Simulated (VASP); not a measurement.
# Si3N in VASP: further runs

The runs below take Si3N through single point, with PBE+D3(BJ).

All numbers are computed with VASP 6.6.1; they aren't measurements. Logs are shortened: lines on timing, memory, paths and dates and some standing lists are left out, and cuts for length are marked.

## Step 1: The cell of the first run

The cell holds a slab with vacuum, 8 atoms: a = 3.816 Å, b = 3.816 Å, c = 25.791 Å, α = 90.00°, β = 90.00°, γ = 120.00°.

## Step 2: Single point, PBE+D3(BJ)

INCAR reads:

```
PREC = Accurate
ENCUT = 520
EDIFF = 1E-7
ISMEAR = 0
SIGMA = 0.05
LREAL = F
LASPH = T
NELM = 80
ALGO = Normal
ISIF = 2
LWAVE = F
LCHARG = T
LDIPOL = T
IDIPOL = 3
DIPOL = 0.5 0.5 0.367
GGA = PE
IVDW = 12
LELF = T
LVHAR = T
LVACPOTAV = T
NBANDS = 27
```

KPOINTS reads:

```
regular mesh
0
Gamma
  9 9 1
```

POSCAR reads:

```
Si3N
1.0
    3.8155170197      0.0000000000      0.0000000000
   -1.9077585099      3.3043346676      0.0000000000
    0.0000000000      0.0000000000     25.7913833664
Si N
6 2
Direct
    0.6666666667      0.3333333333      0.1550905565
    0.3333333333      0.6666666667      0.1859793801
    0.3333333333      0.6666666667      0.2774751471
    0.6666666667      0.3333333333      0.3070263804
    0.6666666667      0.3333333333      0.3997350368
    0.3333333333      0.6666666667      0.4261649408
    0.3333333333      0.6666666667      0.5696237056
    0.3333333333      0.6666666667      0.6122736087
```

Potentials or basis: VASP PAW PBE potentials, release 64 (Si, N).

The run is started by

```console
> cat potpaw_PBE.64/Si/POTCAR potpaw_PBE.64/N/POTCAR > POTCAR
> mpirun -np 1 vasp_std > vasp.out
```

OUTCAR:

```text
PREC = Accurate
   ENCUT = 520
   EDIFF = 1E-7
   ISMEAR = 0
   LREAL = F
   LASPH = T
   NELM = 80
   ISIF = 2
   GGA = PE
   IVDW = 12
 IVDW          = 12

 ion  position               nearest neighbor table
   1  0.667  0.333  0.155-   2 2.34   2 2.34   2 2.34
   2  0.333  0.667  0.186-   1 2.34   1 2.34   1 2.34   3 2.36
   3  0.333  0.667  0.277-   4 2.33   4 2.33   4 2.33   2 2.36
   4  0.667  0.333  0.307-   3 2.33   3 2.33   3 2.33   5 2.39
   5  0.667  0.333  0.400-   6 2.31   6 2.31   6 2.31   4 2.39
   6  0.333  0.667  0.426-   5 2.31   5 2.31   5 2.31
   7  0.333  0.667  0.570-   8 1.10
   8  0.333  0.667  0.612-   7 1.10

  LATTYP: Found a hexagonal cell.
 ALAT       =     3.8155170197
 C/A-ratio  =     6.7596038055

  Lattice vectors:

 A1 = (   3.8155170197,   0.0000000000,   0.0000000000)
 A2 = (  -1.9077585099,   3.3043346676,   0.0000000000)
 A3 = (   0.0000000000,   0.0000000000,  25.7913833664)

Analysis of symmetry for initial positions (statically):
=====================================================================
 Subroutine PRICEL returns:
 Original cell was already a primitive cell.

 Routine SETGRP: Setting up the symmetry group for a
 hexagonal supercell.

 Subroutine GETGRP returns: Found  6 space group operations
 (whereof  6 operations were pure point group operations)
 out of a pool of 24 trial point group operations.

The static configuration has the point symmetry C_3v.

Analysis of symmetry for dynamics (positions and initial velocities):
=====================================================================
 Subroutine PRICEL returns:
 Original cell was already a primitive cell.

 Routine SETGRP: Setting up the symmetry group for a
 hexagonal supercell.

 Subroutine GETGRP returns: Found  6 space group operations
 (whereof  6 operations were pure point group operations)
 out of a pool of 24 trial point group operations.

The dynamic configuration has the point symmetry C_3v.

 Subroutine INISYM returns: Found  6 space group operations
 (whereof  6 operations are pure point group operations),
 and found     1 'primitive' translations

----------------------------------------------------------------------------------------

                                     Primitive cell

  volume of cell :     325.1712

  direct lattice vectors                    reciprocal lattice vectors
     3.815517020  0.000000000  0.000000000     0.262087679  0.151316392  0.000000000
    -1.907758510  3.304334668  0.000000000     0.000000000  0.302632784  0.000000000
     0.000000000  0.000000000 25.791383366     0.000000000  0.000000000  0.038772639

  length of vectors
     3.815517020  3.815517020 25.791383366     0.302632784  0.302632784  0.038772639

  position of ions in fractional coordinates (direct lattice)
     0.666666667  0.333333333  0.155090556
     0.333333333  0.666666667  0.185979380
     0.333333333  0.666666667  0.277475147
     0.666666667  0.333333333  0.307026380
     0.666666667  0.333333333  0.399735037
     0.333333333  0.666666667  0.426164941
     0.333333333  0.666666667  0.569623706
     0.333333333  0.666666667  0.612273609

  ion indices of the primitive-cell ions
   primitive index   ion index
                 1           1
                 2           2
                 3           3
                 4           4
                 5           5
                 6           6
                 7           7
                 8           8

----------------------------------------------------------------------------------------

 KPOINTS: regular mesh

Automatic generation of k-mesh.
 Grid dimensions read from file:
 generate k-points for:    9    9    1

 Generating k-lattice:

  Cartesian coordinates                     Fractional coordinates (reciprocal lattice)
     0.029120853  0.016812932  0.000000000     0.111111111  0.000000000  0.000000000
     0.000000000  0.033625865  0.000000000     0.000000000  0.111111111  0.000000000
     0.000000000  0.000000000  0.038772639     0.000000000  0.000000000  1.000000000

  Length of vectors
     0.033625865  0.033625865  0.038772639

  Shift w.r.t. Gamma in fractional coordinates (k-lattice)
     0.000000000  0.000000000  0.000000000

 Subroutine IBZKPT returns following result:
 ===========================================

 Found     12 irreducible k-points:

 Following reciprocal coordinates:
            Coordinates               Weight
  0.000000  0.000000  0.000000      1.000000
  0.111111  0.000000  0.000000      6.000000
  0.222222 -0.000000  0.000000      6.000000
  0.333333  0.000000  0.000000      6.000000
  0.444444 -0.000000  0.000000      6.000000
  0.111111  0.111111  0.000000      6.000000
  0.222222  0.111111  0.000000     12.000000
  0.333333  0.111111  0.000000     12.000000
  0.444444  0.111111  0.000000      6.000000
  0.222222  0.222222  0.000000      6.000000
  0.333333  0.222222  0.000000     12.000000
  0.333333  0.333333  0.000000      2.000000
   k-points           NKPTS =     12   k-points in BZ     NKDIM =     12   number of bands    NBANDS=     27
   number of dos      NEDOS =    301   number of ions     NIONS =      8
   total plane-waves  NPLWV = 150528
   dimension x,y,z NGX =    28 NGY =   28 NGZ =  192
   dimension x,y,z NGXF=    56 NGYF=   56 NGZF=  384
   ions per type =               6   2
   NGX,Y,Z   is equivalent  to a cutoff of  12.20, 12.20, 12.38 a.u.
   NGXF,Y,Z  is equivalent  to a cutoff of  24.40, 24.40, 24.75 a.u.
 SYSTEM =  unknown system
   PREC   = accura    normal or accurate (medium, high low for compatibility)
   ISTART =      0    job   : 0-new  1-cont  2-samecut
   ICHARG =      2    charge: 1-file 2-atom 10-const
   ISPIN  =      1    spin polarized calculation?
   LNONCOLLINEAR =      F non collinear calculations
   LSORBIT =      F    spin-orbit coupling
   LASPH  =      T    aspherical Exc in radial PAW
   ENCUT  =  520.0 eV  38.22 Ry    6.18 a.u.   7.09  7.09 47.95*2*pi/ulx,y,z
   NELM   =     80;   NELMIN=  2; NELMDL= -5     # of ELM steps
   EDIFF  = 0.1E-06   stopping-criterion for ELM
   LREAL  =      F    real-space projection
   EDIFFG = 0.1E-05   stopping-criterion for IOM
   NSW    =      0    number of steps for IOM
   IBRION =     -1    ionic relax: 0-MD 1-quasi-New 2-CG
[... 42 lines left out ...]
  ---------------------------------------------------
  free energy    TOTEN  =       -46.68976956 eV

  energy without entropy =      -46.68690183  energy(sigma->0) =      -46.68833569

 E-fermi :  -0.1375     XC(G=0):  -4.9550

 val. band max:       -0.1610542755   @ k =   0.0000   0.0000   0.0000
 cond. band min:      -0.0420899885   @ k =   0.2222   0.1111   0.0000
 fundamental gap:      0.1189642869
 Fermi energy:        -0.1375355081

 k-point     1 :       0.0000    0.0000    0.0000
  band No.  band energies     occupation
      1     -24.6319      2.00000
      2     -11.9992      2.00000
      3     -11.1888      2.00000
      4     -10.2497      2.00000
      5      -9.7622      2.00000
      6      -7.6234      2.00000
[... 19 lines left out ...]
     26       3.1988      0.00000
     27       3.1988      0.00000

 k-point     2 :       0.1111    0.0000    0.0000
  band No.  band energies     occupation
      1     -24.6276      2.00000
      2     -11.8540      2.00000
      3     -11.0435      2.00000
      4     -10.1027      2.00000
      5      -9.7439      2.00000
      6      -7.6989      2.00000
[... 19 lines left out ...]
     26       3.6349      0.00000
     27       3.7187      0.00000

 k-point     3 :       0.2222   -0.0000    0.0000
  band No.  band energies     occupation
      1     -24.6169      2.00000
      2     -11.4256      2.00000
      3     -10.6154      2.00000
      4      -9.7178      2.00000
      5      -9.6468      2.00000
      6      -7.8662      2.00000
[... 19 lines left out ...]
     26       4.1145      0.00000
     27       4.4904      0.00000

 k-point     4 :       0.3333    0.0000    0.0000
  band No.  band energies     occupation
      1     -24.6046      2.00000
      2     -10.7471      2.00000
      3      -9.9424      2.00000
      4      -9.6484      2.00000
      5      -8.9656      2.00000
      6      -8.0308      2.00000
[... 19 lines left out ...]
     26       4.1431      0.00000
     27       4.9788      0.00000

 k-point     5 :       0.4444   -0.0000    0.0000
  band No.  band energies     occupation
      1     -24.5966      2.00000
      2      -9.9773      2.00000
      3      -9.6182      2.00000
      4      -9.2017      2.00000
      5      -8.1732      2.00000
      6      -8.1283      2.00000
[... 19 lines left out ...]
     26       4.0926      0.00000
     27       4.1544      0.00000

 k-point     6 :       0.1111    0.1111    0.0000
  band No.  band energies     occupation
      1     -24.6201      2.00000
      2     -11.5669      2.00000
      3     -10.7564      2.00000
      4      -9.8166      2.00000
      5      -9.7061      2.00000
      6      -7.8129      2.00000
[... 19 lines left out ...]
     26       3.9709      0.00000
     27       4.2176      0.00000

 k-point     7 :       0.2222    0.1111    0.0000
  band No.  band energies     occupation
      1     -24.6086      2.00000
      2     -11.0093      2.00000
      3     -10.2010      2.00000
      4      -9.6677      2.00000
      5      -9.2350      2.00000
      6      -7.9618      2.00000
[... 19 lines left out ...]
     26       4.1063      0.00000
     27       4.6127      0.00000

 k-point     8 :       0.3333    0.1111    0.0000
  band No.  band energies     occupation
      1     -24.5985      2.00000
      2     -10.2465      2.00000
      3      -9.6297      2.00000
      4      -9.4456      2.00000
      5      -8.4483      2.00000
      6      -8.0781      2.00000
[... 19 lines left out ...]
     26       4.3023      0.00000
     27       4.6935      0.00000

 k-point     9 :       0.4444    0.1111    0.0000
  band No.  band energies     occupation
      1     -24.5945      2.00000
      2      -9.6925      2.00000
      3      -9.6062      2.00000
      4      -8.9666      2.00000
      5      -8.1216      2.00000
      6      -7.9825      2.00000
[... 19 lines left out ...]
     26       3.6884      0.00000
     27       4.9897      0.00000

 k-point    10 :       0.2222    0.2222    0.0000
  band No.  band energies     occupation
      1     -24.5992      2.00000
      2     -10.3492      2.00000
      3      -9.6383      2.00000
      4      -9.5384      2.00000
      5      -8.5556      2.00000
      6      -8.0338      2.00000
[... 19 lines left out ...]
     26       4.4147      0.00000
     27       4.6640      0.00000

 k-point    11 :       0.3333    0.2222    0.0000
  band No.  band energies     occupation
      1     -24.5931      2.00000
      2      -9.6094      2.00000
      3      -9.5675      2.00000
      4      -8.8654      2.00000
      5      -8.0622      2.00000
      6      -7.8687      2.00000
[... 19 lines left out ...]
     26       4.3280      0.00000
     27       5.0814      0.00000

 k-point    12 :       0.3333    0.3333    0.0000
  band No.  band energies     occupation
      1     -24.5911      2.00000
      2      -9.5938      2.00000
      3      -8.9602      2.00000
      4      -8.8407      2.00000
      5      -7.9813      2.00000
      6      -7.9812      2.00000
[... 19 lines left out ...]
     26       5.7838      0.00000
     27       5.9032      0.00000

------------------------ aborting loop because EDIFF is reached ----------------------------------------

 Edisp (eV)   -1.77277

 E8    (eV) :    -0.7372

  FORCE on cell =-STRESS in cart. coord.  units (eV):
  Direction    XX          YY          ZZ          XY          YZ          ZX
  --------------------------------------------------------------------------------------
  -------------------------------------------------------------------------------------
  Total       0.58986     0.58986     2.03779    -0.00000     0.00000    -0.00000
  in kB       2.90633     2.90633    10.04055    -0.00000     0.00000    -0.00000
  external pressure =        5.28 kB  Pullay stress =        0.00 kB

 VOLUME and BASIS-vectors are now :
 -----------------------------------------------------------------------------
  energy-cutoff  :      520.00
  volume of cell :      325.17
      direct lattice vectors                 reciprocal lattice vectors
     3.815517020  0.000000000  0.000000000     0.262087679  0.151316392  0.000000000
    -1.907758510  3.304334668  0.000000000     0.000000000  0.302632784  0.000000000
     0.000000000  0.000000000 25.791383366     0.000000000  0.000000000  0.038772639

 POSITION                                       TOTAL-FORCE (eV/Angst)
 -----------------------------------------------------------------------------------
      1.90776      1.10144      4.00000         0.000000     -0.000000      0.499658
     -0.00000      2.20289      4.79667        -0.000000     -0.000000     -0.595637
     -0.00000      2.20289      7.15647         0.000000     -0.000000      0.121571
      1.90776      1.10144      7.91864         0.000000     -0.000000     -0.006851
      1.90776      1.10144     10.30972        -0.000000     -0.000000      0.001460
     -0.00000      2.20289     10.99138        -0.000000     -0.000000     -0.036002
     -0.00000      2.20289     14.69138         0.000000     -0.000000     -2.113086
     -0.00000      2.20289     15.79138         0.000000      0.000000      2.128888
 -----------------------------------------------------------------------------------
    total drift:                                0.000000     -0.000000      0.000309

  FREE ENERGIE OF THE ION-ELECTRON SYSTEM (eV)
  ---------------------------------------------------
  free  energy   TOTEN  =       -48.4625368993 eV

  energy  without entropy=      -48.4596691707  energy(sigma->0) =      -48.46110304

 vacuum level on the upper side and lower side of the slab         4.209         4.622
```

Wall time 5.5 min (1 thread of Intel Xeon 6975P-C (Granite Rapids), shared host); peak memory 0.41 GiB.

What came out:

```yaml
Free_energy: -48.4625 eV
Largest_force: 2.129 eV/Å
Band_gap_on_the_k_mesh: zero (bands 17 and 18 overlap by 0.08 eV)
Dispersion_energy_per_atom: -0.222 eV
```

Forces in eV/Å, atoms in the order of the input:
```
Si   0.000  0.000  0.500
Si   0.000  0.000 -0.596
Si   0.000  0.000  0.122
Si   0.000  0.000 -0.007
Si   0.000  0.000  0.001
Si   0.000  0.000 -0.036
N    0.000  0.000 -2.113
N    0.000  0.000  2.129
```

Caveat: the standard files for N, O and F lose accuracy on very short bonds.

## Step 3: Single point, PBE+D3(BJ)

INCAR reads:

```
SYSTEM = Si3N
PREC = Accurate
ENCUT = 520
EDIFF = 1E-6
ISMEAR = 0
SIGMA = 0.05
LREAL = .FALSE.
LASPH = .TRUE.
NELM = 60
ALGO = Normal
ISIF = 2
LWAVE = .FALSE.
LCHARG = .FALSE.
LDIPOL = .TRUE.
IDIPOL = 3
DIPOL = 0.5 0.5 0.367
GGA = PE
IVDW = 12
NBANDS = 27
```

KPOINTS reads:

```
regular mesh
0
G
  9 9 1
  0 0 0
```

POSCAR: that of step 2 with these lines changed.

```diff
@@ -14,3 +14,3 @@
     0.3333333333      0.6666666667      0.4261649408
-    0.3333333333      0.6666666667      0.5696237056
-    0.3333333333      0.6666666667      0.6122736087
+    0.6666666667      1.3333333333      0.5696237056
+    0.6666666667      1.3333333333      0.6122736087
```

Potentials or basis: VASP PAW PBE potentials, release 64 (Si, N).

The run is started by

```console
> cat potpaw_PBE.64/Si/POTCAR potpaw_PBE.64/N/POTCAR > POTCAR
> mpirun -np 1 vasp_std > vasp.out
```

It took 5 min on 1 thread of Intel Xeon 6975P-C (Granite Rapids), shared host; peak memory 0.4 GiB.

Results (log left out):

* Free energy: -48.4800 eV
* Largest force: 2.181 eV/Å
* Band gap on the k mesh: zero (bands 17 and 18 overlap by 0.08 eV)
* Dispersion energy per atom: -0.222 eV

Forces on the atoms (eV/Å):
```
Si   0.000  0.000  0.496
Si   0.000  0.000 -0.592
Si   0.000  0.000  0.117
Si   0.000  0.000  0.003
Si   0.000  0.000  0.006
Si   0.000  0.000  0.007
N    0.000  0.000 -2.181
N    0.000  0.000  2.143
```

Levels at points of the mesh, in eV from the Fermi level:
```csv
k point,band 13,band 14,band 15,band 16,band 17,band 18,band 19,band 20,band 21,band 22
"(0.00, 0.00, 0.00)",-0.72,-0.65,-0.65,-0.02,-0.02,0.83,1.48,2.56,2.56,2.64
```

Caveat: the standard files for N, O and F lose accuracy on very short bonds.

## Step 4: Single point, PBE+D3(BJ)

INCAR reads:

```
  PREC = Accurate
  ENCUT = 520
  EDIFF = 1E-7
  ISMEAR = 0
  SIGMA = 0.05
  LREAL = F
  LASPH = T
  NELM = 60
  ALGO = Normal
  ISIF = 2
  LWAVE = F
  LCHARG = F
  LDIPOL = T
  IDIPOL = 3
  DIPOL = 0.5 0.5 0.367
  GGA = PE
  IVDW = 12
  NBANDS = 27
```

KPOINTS reads:

```
Automatic mesh
0
Gamma
  9 9 1
```

POSCAR: that of step 3 with these lines changed.

```diff
@@ -14,3 +14,3 @@
     0.3333333333      0.6666666667      0.4261649408
-    0.6666666667      1.3333333333      0.5696237056
-    0.6666666667      1.3333333333      0.6122736087
+    1.0000000000      1.0000000000      0.5696237056
+    1.0000000000      1.0000000000      0.6122736087
```

The run is started by

```console
> cat potpaw_PBE.64/Si/POTCAR potpaw_PBE.64/N/POTCAR > POTCAR
> mpirun -np 1 vasp_std > vasp.out
```

Run time: 4.8 min. Hardware: 1 thread of Intel Xeon 6975P-C (Granite Rapids), shared host; peak memory 0.4 GiB.

Results (log left out):

```yaml
Free_energy: -48.4812 eV
Largest_force: 2.181 eV/Å
Band_gap_on_the_k_mesh: zero (bands 17 and 18 overlap by 0.08 eV)
Dispersion_energy_per_atom: -0.222 eV
```

Forces in eV/Å, atoms in the order of the input:
```
Si   0.000  0.000  0.498
Si   0.000  0.000 -0.591
Si   0.000  0.000  0.116
Si   0.000  0.000 -0.004
Si   0.000  0.000  0.012
Si   0.000  0.000  0.010
N    0.000  0.000 -2.181
N    0.000  0.000  2.139
```

Levels at points of the mesh, in eV from the Fermi level:
```csv
k point,band 14,band 15,band 16,band 17,band 18,band 19,band 20,band 21
"(0.00, 0.00, 0.00)",-0.65,-0.65,-0.02,-0.02,0.83,1.48,2.55,2.55
```

Caveat: the standard files for N, O and F lose accuracy on very short bonds.

## Step 5: Single point, PBE+D3(BJ)

INCAR reads:

```
SYSTEM = Si3N
  ALGO = Normal
  DIPOL = 0.5 0.5 0.367
  EDIFF = 1E-6
  ENCUT = 520
  GGA = PE
  IDIPOL = 3
  ISIF = 2
  ISMEAR = 0
  IVDW = 12
  LASPH = .True.
  LCHARG = .True.
  LDIPOL = .True.
  LELF = .True.
  LREAL = .False.
  LVACPOTAV = .True.
  LVHAR = .True.
  LWAVE = .False.
  NBANDS = 27
  NELM = 60
  PREC = Accurate
  SIGMA = 0.05
```

KPOINTS reads:

```
k-points
0
Gamma
  9 9 1
  0 0 0
```

POSCAR is that of step 4.

The run is started by

```console
> cat potpaw_PBE.64/Si/POTCAR potpaw_PBE.64/N/POTCAR > POTCAR
> mpirun -np 1 vasp_std > vasp.out
```

It took 4.9 min on 1 thread of Intel Xeon 6975P-C (Granite Rapids), shared host; peak memory 0.4 GiB.

The run converged. Its results:

- Free energy: -48.4812 eV
- Largest force: 2.181 eV/Å
- Band gap on the k mesh: zero (bands 17 and 18 overlap by 0.08 eV)
- Dispersion energy per atom: -0.222 eV

Forces in eV/Å, atoms in the order of the input:
```
Si   0.000  0.000  0.498
Si   0.000  0.000 -0.591
Si   0.000  0.000  0.116
Si   0.000  0.000 -0.004
Si   0.000  0.000  0.012
Si   0.000  0.000  0.010
N    0.000  0.000 -2.181
N    0.000  0.000  2.139
```

Levels at points of the mesh, in eV from the Fermi level:
| k point | band 13 | band 14 | band 15 | band 16 | band 17 | band 18 | band 19 | band 20 | band 21 | band 22 |
| --- | --- | --- | --- | --- | --- | --- | --- | --- | --- | --- |
| (0.00, 0.00, 0.00) | -0.73 | -0.65 | -0.65 | -0.02 | -0.02 | 0.83 | 1.48 | 2.55 | 2.55 | 2.64 |

Caveat: the standard files for N, O and F lose accuracy on very short bonds.

## Step 6: Summary

```csv
cell,gap on the mesh (eV),largest force (eV/Å)
"as given, atomic positions A",none,2.13
"as given, atomic positions B",none,2.18
"as given, atomic positions C",none,2.18
```

Alike in all rows: task single point; level PBE+D3(BJ); potentials or basis VASP PAW PBE potentials, release 64 (Si, N); no spin polarisation; k mesh 9 × 9 × 1; cutoff (eV) 520; smearing gaussian 0.05 eV.

Caveats: the standard files for N, O and F lose accuracy on very short bonds.

Absolute energies hang on the potentials; compare differences alone.

The gap in the log of VASP goes by the Fermi energy; the results here count the filled bands.